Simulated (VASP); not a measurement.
# GaAs (R3m) in VASP: notebook

The runs below take GaAs through single point, with PBEsol.

Everything below comes from runs of VASP 6.6.1. Logs are shortened: lines on timing, memory, paths and dates and some standing lists are left out, and cuts for length are marked.

## Step 1: The cell of the first run

Symmetry: R3m, No. 160, trigonal system. Conventional cell: a = 4.042 Å, b = 4.042 Å, c = 9.756 Å, α = 90.00°, β = 90.00°, γ = 120.00°. Within 3.2 Å of Ga (site symmetry 3m) lie 4 As at 2.45 to 2.47 Å. Within 3.2 Å of As (site symmetry 3m) lie 4 Ga at 2.45 to 2.47 Å.

## Step 2: Single point, PBEsol

File INCAR:

```
PREC     = Accurate       # precision mode
ENCUT    = 500            # plane-wave cutoff, eV
EDIFF    = 1E-6           # SCF threshold, eV
ISMEAR   = 0              # smearing method
SIGMA    = 0.01           # smearing width, eV
LREAL    = F              # projectors in reciprocal space
LASPH    = T              # aspherical terms in the spheres
NELM     = 120            # most SCF steps
ALGO     = Normal         # electronic algorithm
ISIF     = 2              # what is computed and relaxed
LWAVE    = F              # write WAVECAR
LCHARG   = F              # write CHGCAR
GGA      = PS             # functional
NBANDS   = 16             # bands
GGA_COMPAT= F
```

File KPOINTS:

```
Automatic mesh
0
Gamma
  6 6 6
```

File POSCAR:

```
GaAs
1.0
   -0.0276843385      2.8301291542      2.8301291542
    2.8301291542     -0.0276843385      2.8301291542
    2.8301291542      2.8301291542     -0.0276843385
Ga As
1 1
Direct
   -0.0006773503     -0.0006773503     -0.0006773503
    0.2506773503      0.2506773503      0.2506773503
```

Potentials or basis: VASP PAW PBE potentials, release 64 (Ga_d, As).

Started as:

```bash
$ cat potpaw_PBE.64/Ga_d/POTCAR potpaw_PBE.64/As/POTCAR > POTCAR
$ mpirun -np 1 vasp_std > vasp.out
```

OUTCAR:

```text
PREC = Accurate
   ENCUT = 500
   EDIFF = 1E-6
   ISMEAR = 0
   LREAL = F
   LASPH = T
   NELM = 120
   ISIF = 2
   GGA = PS

 ion  position               nearest neighbor table
   1  0.999  0.999  0.999-   2 2.45   2 2.47   2 2.47   2 2.47
   2  0.251  0.251  0.251-   1 2.45   1 2.47   1 2.47   1 2.47

  LATTYP: Found a trigonal (rhomboedric) cell.
 ALAT       =     4.0025027772
 COS(alpha) =     0.4901945419

  Lattice vectors:

 A1 = (  -0.0276843385,   2.8301291542,   2.8301291542)
 A2 = (   2.8301291542,  -0.0276843385,   2.8301291542)
 A3 = (   2.8301291542,   2.8301291542,  -0.0276843385)

Analysis of symmetry for initial positions (statically):
=====================================================================
 Subroutine PRICEL returns:
 Original cell was already a primitive cell.

 Routine SETGRP: Setting up the symmetry group for a
 trigonal (rhombohedral) supercell.

 Subroutine GETGRP returns: Found  6 space group operations
 (whereof  6 operations were pure point group operations)
 out of a pool of 12 trial point group operations.

The static configuration has the point symmetry C_3v.

Analysis of symmetry for dynamics (positions and initial velocities):
=====================================================================
 Subroutine PRICEL returns:
 Original cell was already a primitive cell.

 Routine SETGRP: Setting up the symmetry group for a
 trigonal (rhombohedral) supercell.

 Subroutine GETGRP returns: Found  6 space group operations
 (whereof  6 operations were pure point group operations)
 out of a pool of 12 trial point group operations.

The dynamic configuration has the point symmetry C_3v.

 Subroutine INISYM returns: Found  6 space group operations
 (whereof  6 operations are pure point group operations),
 and found     1 'primitive' translations

----------------------------------------------------------------------------------------

                                     Primitive cell

  volume of cell :      46.0018

  direct lattice vectors                    reciprocal lattice vectors
    -0.027684338  2.830129154  2.830129154    -0.174099003  0.175818864  0.175818864
     2.830129154 -0.027684338  2.830129154     0.175818864 -0.174099003  0.175818864
     2.830129154  2.830129154 -0.027684338     0.175818864  0.175818864 -0.174099003

  length of vectors
     4.002502777  4.002502777  4.002502777     0.303537491  0.303537491  0.303537491

  position of ions in fractional coordinates (direct lattice)
     0.999322650  0.999322650  0.999322650
     0.250677350  0.250677350  0.250677350

[... 77 lines left out ...]
   LREAL  =      F    real-space projection
   EDIFFG = 0.1E-04   stopping-criterion for IOM
   NSW    =      0    number of steps for IOM
   IBRION =     -1    ionic relax: 0-MD 1-quasi-New 2-CG
   NFREE  =      0    steps in history (QN), initial steepest desc. (CG)
   ISIF   =      2    stress and relaxation
   ISYM   =      2    0-nonsym 1-usesym 2-fastsym
   POTIM  = 0.5000    time-step for ionic-motion
   TEBEG  =    0.0;   TEEND  =   0.0 temperature during run
   PSTRESS=    0.0 pullay stress
   NELECT =      18.0000    total number of electrons
   NUPDOWN=      -1.0000    fix difference up-down
   EMIN   =  10.00;   EMAX   =-10.00  energy-range for DOS
   EFERMI =   0.00;   METHOD = LEGACY
   ISMEAR =     0;   SIGMA  =   0.01  broadening in eV -4-tet -1-fermi 0-gaus
   EFERMI_NEDOS =   21; number of points for ismear=-14 and -15
   IALGO  =     38    algorithm
   IMIX   =      4    mixing-type and parameters
     AMIX     =   0.40;   BMIX     =  1.00
     AMIX_MAG =   1.60;   BMIX_MAG =  1.00
  volume/ion in A,a.u.               =      23.00       155.22
  Fermi-wavevector in a.u.,A,eV,Ry     =   1.197404  2.262766 19.507718  1.433777
  Thomas-Fermi vector in A             =   2.333320
   LORBIT       =      0    0 simple, 1 ext, 2 COOP (PROOUT), +10 PAW based schemes
   GGA     = PS    functional components
   LHFCALC =     F    Hartree Fock is set to
   AEXX    =    0.0000 exact exchange contribution
   IVDW    =     0    specifies the selected vdW correction
   LEPSILON=     F    determine dielectric tensor
   LRPA    =     F    only Hartree local field effects (RPA)
 non-spin polarized calculation
 Gauss-broadening in eV      SIGMA  =   0.01
  energy-cutoff  :      500.00
  volume of cell :       46.00
 maximum number of plane-waves:      1193
 NGX is ok and might be reduce to    30
   NGX = 15   NGY = 15   NGZ = 15

 number of electron      17.9999988 magnetization

 Free energy of the ion-electron system (eV)
  ---------------------------------------------------
  ext. energy  EPLUGINS =         0.00000000
  ---------------------------------------------------
  free energy    TOTEN  =        -9.06220248 eV

  energy without entropy =       -9.06220248  energy(sigma->0) =       -9.06220248

 E-fermi :   3.8439     XC(G=0):  -9.6885

 val. band max:        3.7132905507   @ k =   0.0000   0.0000   0.0000
 cond. band min:       3.9635664564   @ k =   0.0000   0.0000   0.0000
 fundamental gap:      0.2502759057
 Fermi energy:         3.8438668710

 k-point     1 :       0.0000    0.0000    0.0000
  band No.  band energies     occupation
      1     -11.1095      2.00000
      2     -11.1094      2.00000
      3     -11.1094      2.00000
      4     -11.0341      2.00000
      5     -11.0341      2.00000
      6      -8.9778      2.00000
[... 433 lines left out ...]
      3     -11.0666      2.00000
      4     -11.0483      2.00000
      5     -11.0272      2.00000
      6      -6.4910      2.00000
[... 8 lines left out ...]
     15      15.6781      0.00000
     16      16.7724      0.00000

 [... further k-points ...]

------------------------ aborting loop because EDIFF is reached ----------------------------------------

  FORCE on cell =-STRESS in cart. coord.  units (eV):
  Direction    XX          YY          ZZ          XY          YZ          ZX
  --------------------------------------------------------------------------------------
  -------------------------------------------------------------------------------------
  Total       -0.2578252     -0.2578252     -0.2578252      0.1449279      0.1449279      0.1449279
  in kB       -8.9796889     -8.9796889     -8.9796889      5.0476332      5.0476332      5.0476332
  external PRESSURE =      -8.9796889 kB  Pullay stress =       0.0000000 kB

 VOLUME and BASIS-vectors are now :
 -----------------------------------------------------------------------------
  energy-cutoff  :      500.00
  volume of cell :       46.00
      direct lattice vectors                 reciprocal lattice vectors
    -0.027684338  2.830129154  2.830129154    -0.174099003  0.175818864  0.175818864
     2.830129154 -0.027684338  2.830129154     0.175818864 -0.174099003  0.175818864
     2.830129154  2.830129154 -0.027684338     0.175818864  0.175818864 -0.174099003

 POSITION                                       TOTAL-FORCE (eV/Angst)
 -----------------------------------------------------------------------------------
      5.62876      5.62876      5.62876         0.002084      0.002084      0.002084
      1.41196      1.41196      1.41196        -0.002084     -0.002084     -0.002084
 -----------------------------------------------------------------------------------
    total drift:                               -0.000117     -0.000117     -0.000117

  FREE ENERGIE OF THE ION-ELECTRON SYSTEM (eV)
  ---------------------------------------------------
  free  energy   TOTEN  =        -9.0622024784 eV

  energy  without entropy=       -9.0622024784  energy(sigma->0) =       -9.06220248
```

OSZICAR:

```text
N       E                     dE             d eps       ncg     rms          rms(c)
DAV:   1     0.823269053045E+02    0.82327E+02   -0.86496E+03  1032   0.152E+03
DAV:   2    -0.288928441941E+01   -0.85216E+02   -0.81942E+02  1200   0.305E+02
DAV:   3    -0.916438456496E+01   -0.62751E+01   -0.62563E+01  1224   0.645E+01
DAV:   4    -0.926096660161E+01   -0.96582E-01   -0.96565E-01  1256   0.907E+00
DAV:   5    -0.926230577192E+01   -0.13392E-02   -0.13391E-02  1272   0.958E-01    0.289E+00
DAV:   6    -0.909490886845E+01    0.16740E+00   -0.22820E-01  1568   0.907E+00    0.170E+00
DAV:   7    -0.906374844689E+01    0.31160E-01   -0.58703E-02  1520   0.199E+00    0.535E-01
DAV:   8    -0.906196464719E+01    0.17838E-02   -0.95581E-03  1336   0.110E+00    0.101E-01
DAV:   9    -0.906214467184E+01   -0.18002E-03   -0.70896E-04  1256   0.335E-01    0.434E-02
DAV:  10    -0.906217977813E+01   -0.35106E-04   -0.50689E-05  1456   0.692E-02    0.233E-02
DAV:  11    -0.906220244869E+01   -0.22671E-04   -0.26111E-05  1136   0.507E-02    0.249E-03
DAV:  12    -0.906220247844E+01   -0.29753E-07   -0.84111E-07  1000   0.140E-02
   1 F= -.90622025E+01 E0= -.90622025E+01  d E =-.155345E-66
```

stdout:

```text
POSCAR found type information on POSCAR GaAs
 POSCAR found :  2 types and       2 ions
 scaLAPACK will be used
 -----------------------------------------------------------------------------
|                                                                             |
|                                                                             |
|     You enforced a specific xc type in the INCAR file but a different       |
|     I HOPE YOU KNOW WHAT YOU ARE DOING!                                     |
|                                                                             |
 -----------------------------------------------------------------------------

 LDA part: xc-table for (Slater+PW92), standard interpolation
 POSCAR, INCAR and KPOINTS ok, starting setup
 FFT: planning ... GRIDC
 FFT: planning ... GRID_SOFT
 FFT: planning ... GRID
 WAVECAR not read
 entering main loop
```

It took 17 s on 1 thread of Intel Xeon Platinum 8375C at 2.90GHz (Ice Lake), shared host; peak memory 0.17 GiB.

What came out:

| Quantity | Value |
| --- | --- |
| Free energy | -9.0622 eV |
| Pressure | -0.9 GPa |
| Largest force | 0.004 eV/Å |
| Band gap on the k mesh | 0.25 eV |

Forces in eV/Å, atoms in the order of the input:
```
Ga   0.002  0.002  0.002
As  -0.002 -0.002 -0.002
```

Stress tensor (GPa, compression positive):
```
-0.90  0.50  0.50
 0.50 -0.90  0.50
 0.50  0.50 -0.90
```

Caveat: the PAW data sets were made with another functional, which shifts forces and pressure a little.

## Step 3: Single point, PBEsol

File INCAR:

```
SYSTEM = GaAs
ALGO     = Normal         ! electronic algorithm
EDIFF    = 1E-6           ! SCF threshold, eV
ENCUT    = 500            ! plane-wave cutoff, eV
GGA      = PS             ! functional
GGA_COMPAT= .FALSE.      
ISIF     = 2              ! what is computed and relaxed
ISMEAR   = 0              ! smearing method
LASPH    = .TRUE.         ! aspherical terms in the spheres
LCHARG   = .FALSE.        ! write CHGCAR
LREAL    = .FALSE.        ! projectors in reciprocal space
LWAVE    = .FALSE.        ! write WAVECAR
NBANDS   = 16             ! bands
NELM     = 120            ! most SCF steps
PREC     = Accurate       ! precision mode
SIGMA    = 0.01           ! smearing width, eV
```

File KPOINTS:

```
k-points
0
G
  6 6 6
  0 0 0
```

POSCAR is that of step 2.

Potentials or basis: VASP PAW PBE potentials, release 64 (Ga_d, As).

Started as:

```bash
$ cat potpaw_PBE.64/Ga_d/POTCAR potpaw_PBE.64/As/POTCAR > POTCAR
$ mpirun -np 1 vasp_std > vasp.out
```

Wall time 17 s (1 thread of Intel Xeon Platinum 8375C at 2.90GHz (Ice Lake), shared host); peak memory 0.17 GiB.

It converged, with:

* Free energy: -9.0622 eV
* Pressure: -0.9 GPa
* Largest force: 0.004 eV/Å
* Band gap on the k mesh: 0.25 eV

Forces in eV/Å, atoms in the order of the input:
```
Ga   0.002  0.002  0.002
As  -0.002 -0.002 -0.002
```

Stress tensor (GPa, compression positive):
```
-0.90  0.50  0.50
 0.50 -0.90  0.50
 0.50  0.50 -0.90
```

Levels at points of the mesh, in eV from the valence-band top:
| k point | band 7 | band 8 | band 9 | band 10 | band 11 | band 12 |
| --- | --- | --- | --- | --- | --- | --- |
| (0.00, 0.00, 0.00) | -0.10 | -0.10 | 0.00 | 0.25 | 3.56 | 3.56 |
| (0.50, 0.00, 0.00) | -6.66 | -1.19 | -1.14 | 0.85 | 4.50 | 4.56 |
| (0.50, 0.50, 0.00) | -6.84 | -2.76 | -2.65 | 1.28 | 1.54 | 9.86 |
| (0.50, 0.50, 0.50) | -6.63 | -1.26 | -1.26 | 0.67 | 4.44 | 4.44 |

Caveat: the PAW data sets were made with another functional, which shifts forces and pressure a little.
